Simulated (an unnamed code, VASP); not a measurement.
Two plane-wave programs on Pb

```
CELL_PARAMETERS angstrom
0.00000 2.43755 2.43755
2.43755 0.00000 2.43755
2.43755 2.43755 0.00000
ATOMIC_POSITIONS crystal
Pb 0.00000 0.00000 0.00000
```

Alike in both runs: task single point; functional LDA; k mesh 11 × 11 × 11; occupations gaussian, width 0.2 eV; no spin polarisation.

|  | VASP | unnamed code |
| --- | --- | --- |
| version | VASP 6.6.1 | unnamed code |
| potentials or method | VASP PAW LDA potentials, release 64 (Pb_d), cutoff 520 eV | plane waves (420 eV) with PAW, scalar-relativistic |
| valence electrons in the cell | 14 | 14 |

|  | VASP | unnamed code | unnamed code less VASP |
| --- | --- | --- | --- |
| pressure (GPa) | 0.0 | -0.1 | -0.04 |

LDA's correlation is that of Perdew and Zunger in VASP and of Perdew and Wang (1992) in the unnamed code.

Spin-orbit coupling is off throughout.

Run times:

|  | VASP | unnamed code |
| --- | --- | --- |
| wall time | not given | 0.99 s |
| run on | 1 core | 2 threads |
| processor | Intel Xeon Platinum 8375C (Ice Lake) | Arm Neoverse N1 |
| launch command | `mpirun -np 1 vasp_std > vasp.out` | `dft run input.yaml --threads 2 --pin off --max-ram 5120MiB --backend cpu --events-out ev --progress --plain --runs-dir out` |

Each time is that of a single run on a host shared with other jobs, which can slow it. A run may also have computed things that aren't shown. The unnamed code was a development build.
